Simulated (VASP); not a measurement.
A run of VASP 6.6.1:

INCAR

```
SYSTEM = Ta
PREC = Accurate ; ENCUT = 500
EDIFF = 1E-6 ; ISMEAR = 0
SIGMA = 0.1 ; LREAL = .False.
LASPH = .True. ; NELM = 120
ALGO = Normal ; ISIF = 2
LWAVE = .False. ; LCHARG = .False.
GGA = RP ; NBANDS = 12
GGA_COMPAT = .False.
```

File KPOINTS:

```
Automatic mesh
0
Gamma
  14 14 14
  0 0 0
```

POSCAR

```
Ta
1.0
   -1.6686957746      1.6686957746      1.6686957746
    1.6686957746     -1.6686957746      1.6686957746
    1.6686957746      1.6686957746     -1.6686957746
Ta
1
Direct
    0.0000000000      0.0000000000      0.0000000000
```

Potentials or basis: VASP PAW PBE potentials, release 64 (Ta_pv).

Run with:

```console
$ cat potpaw_PBE.64/Ta_pv/POTCAR > POTCAR
$ mpirun -np 1 vasp_std > vasp.out
```

Hardware: 1 thread of Intel Xeon 8481C, on a shared host.

Q: Estimate the wall time of this run.

A: It took 14 s on 1 thread of Intel Xeon 8481C (shared host), peak memory 0.15 GiB. Counts: scf iterations 11, k points 104.
